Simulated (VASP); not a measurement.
# Pd (Fm-3m) in VASP: single point with PBEsol

Aim: the single point of Pd with PBEsol.

All numbers are computed with VASP 6.6.1; they aren't measurements. Logs are shortened: lines on timing, memory, paths and dates and some standing lists are left out, and cuts for length are marked.

### Step 1. The cell of the first run

The structure is cubic, space group Fm-3m (No. 225). The conventional cell has a = 3.672 Å, b = 3.672 Å, c = 3.672 Å, α = 90.00°, β = 90.00°, γ = 90.00°. Pd (site symmetry m-3m) has 12 Pd at 2.60 Å within 3.4 Å.

### Step 2. Single point, PBEsol (12.38 Å³/atom)

POSCAR

```
Pd
1.0
    0.0000000000      1.8359990877      1.8359990877
    1.8359990877      0.0000000000      1.8359990877
    1.8359990877      1.8359990877      0.0000000000
Pd
1
Direct
    0.0000000000      0.0000000000      0.0000000000
```

INCAR.step1

```
SYSTEM = Pd
ALGO = Normal
EDIFF = 1E-6
ENCUT = 400
GGA = PS
GGA_COMPAT = .FALSE.
ISIF = 2
ISMEAR = -1
LASPH = .TRUE.
LCHARG = .TRUE.
LMAXMIX = 4
LORBIT = 11
LREAL = .FALSE.
LWAVE = .FALSE.
NBANDS = 11
NEDOS = 2001
NELM = 120
PREC = Accurate
SIGMA = 0.05
```

KPOINTS.step1

```
k-points
0
G
  19 19 19
  0 0 0
```

INCAR.step2

```
SYSTEM = Pd
ALGO = Normal
EDIFF = 1E-6
ENCUT = 400
GGA = PS
GGA_COMPAT = .FALSE.
ICHARG = 11
ISIF = 2
ISMEAR = -5
LASPH = .TRUE.
LCHARG = .FALSE.
LMAXMIX = 4
LORBIT = 11
LREAL = .FALSE.
LWAVE = .FALSE.
NBANDS = 11
NEDOS = 1001
NELM = 120
PREC = Accurate
SIGMA = 0.05
```

KPOINTS.step2

```
k-points
0
G
  29 29 29
  0 0 0
```

Potentials or basis: VASP PAW PBE potentials, release 64 (Pd).

Started as:

```sh
$ cat potpaw_PBE.64/Pd/POTCAR > POTCAR
$ cp INCAR.step1 INCAR
$ cp KPOINTS.step1 KPOINTS
$ mpirun -np 1 vasp_std > vasp.out
$ cp INCAR.step2 INCAR
$ cp KPOINTS.step2 KPOINTS
$ mpirun -np 1 vasp_std > vasp.out
```

OUTCAR:

```text
SYSTEM = Pd
   EDIFF = 1E-6
   ENCUT = 400
   GGA = PS
   ICHARG = 11
   ISIF = 2
   ISMEAR = -5
   LASPH = .TRUE.
   LORBIT = 11
   LREAL = .FALSE.
   NELM = 120
   PREC = Accurate

 ion  position               nearest neighbor table
   1  0.000  0.000  0.000-

  LATTYP: Found a face centered cubic cell.
 ALAT       =     3.6719981754

  Lattice vectors:

 A1 = (   0.0000000000,   1.8359990877,   1.8359990877)
 A2 = (   1.8359990877,   0.0000000000,   1.8359990877)
 A3 = (   1.8359990877,   1.8359990877,   0.0000000000)

Analysis of symmetry for initial positions (statically):
=====================================================================
 Subroutine PRICEL returns:
 Original cell was already a primitive cell.

 Routine SETGRP: Setting up the symmetry group for a
 face centered cubic supercell.

 Subroutine GETGRP returns: Found 48 space group operations
 (whereof 48 operations were pure point group operations)
 out of a pool of 48 trial point group operations.

The static configuration has the point symmetry O_h .

Analysis of symmetry for dynamics (positions and initial velocities):
=====================================================================
 Subroutine PRICEL returns:
 Original cell was already a primitive cell.

 Routine SETGRP: Setting up the symmetry group for a
 face centered cubic supercell.

 Subroutine GETGRP returns: Found 48 space group operations
 (whereof 48 operations were pure point group operations)
 out of a pool of 48 trial point group operations.

The dynamic configuration has the point symmetry O_h .

 Subroutine INISYM returns: Found 48 space group operations
 (whereof 48 operations are pure point group operations),
 and found     1 'primitive' translations

----------------------------------------------------------------------------------------

                                     Primitive cell

  volume of cell :      12.3779

  direct lattice vectors                    reciprocal lattice vectors
     0.000000000  1.835999088  1.835999088    -0.272331290  0.272331290  0.272331290
     1.835999088  0.000000000  1.835999088     0.272331290 -0.272331290  0.272331290
     1.835999088  1.835999088  0.000000000     0.272331290  0.272331290 -0.272331290

  length of vectors
     2.596494810  2.596494810  2.596494810     0.471691631  0.471691631  0.471691631

  position of ions in fractional coordinates (direct lattice)
     0.000000000  0.000000000  0.000000000

  ion indices of the primitive-cell ions
   primitive index   ion index
                 1           1

----------------------------------------------------------------------------------------

 KPOINTS: k-points

Automatic generation of k-mesh.
 Grid dimensions read from file:
 generate k-points for:   29   29   29

 Generating k-lattice:

  Cartesian coordinates                     Fractional coordinates (reciprocal lattice)
    -0.009390734  0.009390734  0.009390734     0.034482759  0.000000000  0.000000000
     0.009390734 -0.009390734  0.009390734     0.000000000  0.034482759  0.000000000
     0.009390734  0.009390734 -0.009390734     0.000000000  0.000000000  0.034482759

  Length of vectors
     0.016265229  0.016265229  0.016265229

  Shift w.r.t. Gamma in fractional coordinates (k-lattice)
     0.000000000  0.000000000  0.000000000

 TETIRR: Found   3270 inequivalent tetrahedra from   146334

 Subroutine IBZKPT returns following result:
 ===========================================

 Found    680 irreducible k-points:

 Following reciprocal coordinates:
            Coordinates               Weight
  0.000000  0.000000  0.000000      1.000000
  0.034483  0.000000  0.000000      8.000000
  0.068966  0.000000  0.000000      8.000000
  0.103448  0.000000  0.000000      8.000000
  0.137931  0.000000  0.000000      8.000000
  0.172414  0.000000  0.000000      8.000000
[... 16 lines left out ...]
  0.275862  0.034483  0.000000     24.000000
  0.310345  0.034483  0.000000     24.000000
 [... further k-points ...]
   k-points           NKPTS =    680   k-points in BZ     NKDIM =    680   number of bands    NBANDS=     11
   number of dos      NEDOS =   1001   number of ions     NIONS =      1
   total plane-waves  NPLWV =   5832
   dimension x,y,z NGX =    18 NGY =   18 NGZ =   18
   dimension x,y,z NGXF=    36 NGYF=   36 NGZF=   36
   ions per type =               1
   NGX,Y,Z   is equivalent  to a cutoff of  11.52, 11.52, 11.52 a.u.
   NGXF,Y,Z  is equivalent  to a cutoff of  23.05, 23.05, 23.05 a.u.
 SYSTEM =  Pd
   PREC   = accura    normal or accurate (medium, high low for compatibility)
   ISTART =      0    job   : 0-new  1-cont  2-samecut
   ICHARG =     11    charge: 1-file 2-atom 10-const
   ISPIN  =      1    spin polarized calculation?
   LNONCOLLINEAR =      F non collinear calculations
   LSORBIT =      F    spin-orbit coupling
   LASPH  =      T    aspherical Exc in radial PAW
   ENCUT  =  400.0 eV  29.40 Ry    5.42 a.u.   4.23  4.23  4.23*2*pi/ulx,y,z
   NELM   =    120;   NELMIN=  2; NELMDL=  0     # of ELM steps
   EDIFF  = 0.1E-05   stopping-criterion for ELM
   LREAL  =      F    real-space projection
   EDIFFG = 0.1E-04   stopping-criterion for IOM
   NSW    =      0    number of steps for IOM
   IBRION =     -1    ionic relax: 0-MD 1-quasi-New 2-CG
   NFREE  =      0    steps in history (QN), initial steepest desc. (CG)
   ISIF   =      2    stress and relaxation
   ISYM   =      2    0-nonsym 1-usesym 2-fastsym
   POTIM  = 0.5000    time-step for ionic-motion
   TEBEG  =    0.0;   TEEND  =   0.0 temperature during run
   PSTRESS=    0.0 pullay stress
   NELECT =      10.0000    total number of electrons
   NUPDOWN=      -1.0000    fix difference up-down
   EMIN   =  10.00;   EMAX   =-10.00  energy-range for DOS
   EFERMI =   0.00;   METHOD = LEGACY
   ISMEAR =    -5;   SIGMA  =   0.05  broadening in eV -4-tet -1-fermi 0-gaus
   EFERMI_NEDOS =   21; number of points for ismear=-14 and -15
   IALGO  =     38    algorithm
   IMIX   =      4    mixing-type and parameters
     AMIX     =   0.40;   BMIX     =  1.00
     AMIX_MAG =   1.60;   BMIX_MAG =  1.00
  volume/ion in A,a.u.               =      12.38        83.53
  Fermi-wavevector in a.u.,A,eV,Ry     =   1.524728  2.881318 31.630762  2.324795
  Thomas-Fermi vector in A             =   2.632995
   LORBIT       =     11    0 simple, 1 ext, 2 COOP (PROOUT), +10 PAW based schemes
   GGA     = PS    functional components
   LHFCALC =     F    Hartree Fock is set to
   AEXX    =    0.0000 exact exchange contribution
   IVDW    =     0    specifies the selected vdW correction
   LEPSILON=     F    determine dielectric tensor
   LRPA    =     F    only Hartree local field effects (RPA)
 non-spin polarized calculation
 Fermi weights with tetrahedron method with Bloechl corrections
  energy-cutoff  :      400.00
  volume of cell :       12.38
 maximum number of plane-waves:       242
 NGX is ok and might be reduce to    18

 number of electron      10.0000001 magnetization

 Free energy of the ion-electron system (eV)
  ---------------------------------------------------
  ext. energy  EPLUGINS =         0.00000000
  ---------------------------------------------------
  free energy    TOTEN  =        -5.67397633 eV

  energy without entropy =       -5.67397633  energy(sigma->0) =       -5.67397633

 E-fermi :  12.9175     XC(G=0): -14.4972

 val. band max:       12.9360502462   @ k =   0.4483   0.1379   0.0000
 cond. band min:      12.8906799526   @ k =   0.4483   0.4138   0.0345
 fundamental gap:     -0.0453702936
 Fermi energy:        12.9175395066

 k-point     1 :       0.0000    0.0000    0.0000
  band No.  band energies     occupation
      1       4.2053      2.00000
      2       9.1367      2.00000
      3       9.1367      2.00000
      4       9.1367      2.00000
      5      11.3060      2.00000
      6      11.3060      2.00000
      7      29.9330      0.00000
      8      35.7411      0.00000
      9      35.7411      0.00000
     10      35.7411      0.00000
     11      38.3117      0.00000

 k-point     2 :       0.0345    0.0000    0.0000
  band No.  band energies     occupation
      1       4.2566      2.00000
      2       9.1140      2.00000
      3       9.1565      2.00000
      4       9.1565      2.00000
      5      11.2945      2.00000
      6      11.2945      2.00000
      7      30.0059      0.00000
      8      35.4171      0.00000
      9      35.8141      0.00000
     10      35.8141      0.00000
     11      38.3195      0.00000

 k-point     3 :       0.0690    0.0000    0.0000
  band No.  band energies     occupation
      1       4.4078      2.00000
      2       9.0514      2.00000
      3       9.2140      2.00000
      4       9.2140      2.00000
      5      11.2642      2.00000
      6      11.2642      2.00000
      7      30.2153      0.00000
      8      34.6230      0.00000
      9      36.0305      0.00000
     10      36.0305      0.00000
     11      38.3312      0.00000

 k-point     4 :       0.1034    0.0000    0.0000
  band No.  band energies     occupation
      1       4.6511      2.00000
      2       8.9614      2.00000
      3       9.2997      2.00000
      4       9.2997      2.00000
      5      11.2253      2.00000
      6      11.2253      2.00000
      7      30.5316      0.00000
      8      33.6177      0.00000
      9      36.3813      0.00000
     10      36.3813      0.00000
     11      38.3373      0.00000
[... 239 lines left out ...]
 k-point    22 :       0.2414    0.0345    0.0000
  band No.  band energies     occupation
      1       5.9556      2.00000
      2       8.8571      2.00000
      3       9.5449      2.00000
      4       9.5686      2.00000
      5      11.2247      2.00000
      6      11.5502      2.00000
      7      29.4842      0.00000
      8      31.6425      0.00000
      9      37.6568      0.00000
     10      38.3103      0.00000
     11      38.8376      0.00000

 k-point    23 :       0.2759    0.0345    0.0000
  band No.  band energies     occupation
      1       6.1755      2.00000
      2       9.1505      2.00000
      3       9.4976      2.00000
      4       9.5328      2.00000
      5      11.4528      2.00000
      6      11.7504      2.00000
      7      28.3156      0.00000
      8      31.4655      0.00000
      9      37.8434      0.00000
     10      38.3040      0.00000
     11      39.5742      0.00000

 k-point    24 :       0.3103    0.0345    0.0000
  band No.  band energies     occupation
      1       6.2668      2.00000
      2       9.3821      2.00000
      3       9.4627      2.00000
      4       9.6794      2.00000
      5      11.7518      2.00000
      6      11.9926      2.00000
      7      27.1060      0.00000
      8      31.0995      0.00000
      9      37.6218      0.00000
     10      38.2977      0.00000
     11      39.1929      0.00000

 [... further k-points ...]
[... 5 lines left out ...]
  --------------------------------------------------------------------------------------
  -------------------------------------------------------------------------------------
  Total        3.7987027      3.7987027      3.7987027      0.0000000      0.0000000     -0.0000000
  in kB      491.6980797    491.6980797    491.6980797      0.0000000      0.0000000     -0.0000000
  external PRESSURE =     491.6980797 kB  Pullay stress =       0.0000000 kB

 VOLUME and BASIS-vectors are now :
 -----------------------------------------------------------------------------
  energy-cutoff  :      400.00
  volume of cell :       12.38
      direct lattice vectors                 reciprocal lattice vectors
     0.000000000  1.835999088  1.835999088    -0.272331290  0.272331290  0.272331290
     1.835999088  0.000000000  1.835999088     0.272331290 -0.272331290  0.272331290
     1.835999088  1.835999088  0.000000000     0.272331290  0.272331290 -0.272331290

 POSITION                                       TOTAL-FORCE (eV/Angst)
 -----------------------------------------------------------------------------------
      0.00000      0.00000      0.00000         0.000000      0.000000      0.000000
 -----------------------------------------------------------------------------------
    total drift:                                0.000000     -0.000000     -0.000000

  FREE ENERGIE OF THE ION-ELECTRON SYSTEM (eV)
  ---------------------------------------------------
  free  energy   TOTEN  =        -5.6739763256 eV

  energy  without entropy=       -5.6739763256  energy(sigma->0) =       -5.67397633

 total charge

# of ion       s       p       d       tot
------------------------------------------
    1        0.583   0.699   8.609   9.892
```

Run time: 47 s. Hardware: 1 thread of Intel Xeon (Emerald Rapids), shared host; peak memory 0.18 GiB.

Results:

```
Valence electrons inside the program's atomic spheres : Pd 9.89
```

Caveat: the PAW data sets were made with another functional, which shifts forces and pressure a little.
